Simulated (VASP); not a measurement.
Runs of VASP 6.6.1 on I. The structure is that of space group I4/mmm (No. 139), or close to it. The cells are those of the table. 

```csv
level,cell,gap on the mesh (eV),pressure (GPa)
PBE,"a = 5.158 Å, angles 142.7, 142.7, 53.7°, 1 atom",none,(a)
r2SCAN,"a = 4.798 Å, angles 139.0, 139.0, 59.3°, 1 atom",none,-2.4
PBE,"a = 5.008 Å, angles 141.9, 141.9, 55.0°, 1 atom",none,-0.6
PBE,"a = 4.796 Å, angles 142.9, 142.9, 53.5°, 1 atom",none,(b)
PBE,"a = 5.163 Å, angles 143.6, 143.6, 52.4°, 1 atom",none,0.3
```

Alike in all rows: task single point; potentials or basis VASP PAW PBE potentials, release 64 (I); no spin polarisation; k mesh 18 × 18 × 18; cutoff (eV) 520; smearing gaussian 0.1 eV.

Problem. Estimate the missing entries.

Solution. (a) -1.0; (b) 5.8.

Caveats: spin-orbit coupling is left out, which moves the levels of the heavy elements; an odd number of electrons without spin polarisation forces a metal; a magnetic or distorted state may lie lower; the PAW data sets were made with another functional, which shifts forces and pressure a little (at least some runs); the stress differs along the axes, from 0 to 9 GPa (at least some runs).

A k mesh can miss the band edges, and the runs leave out spin-orbit coupling on I.

A gap of «none» marks levels without a gap at the run's occupations.

Wall times: PBE single point (4 runs), 3.2 to 14 min each; r2SCAN single point, 34 min. They ran on one MPI rank of AMD EPYC 9R45 (Zen 5) or virtual AMD Turin. Launch command: `mpirun -np 1 vasp_std > vasp.out`. Each time covers all that its run computed. The hosts were shared, so the times are rough.
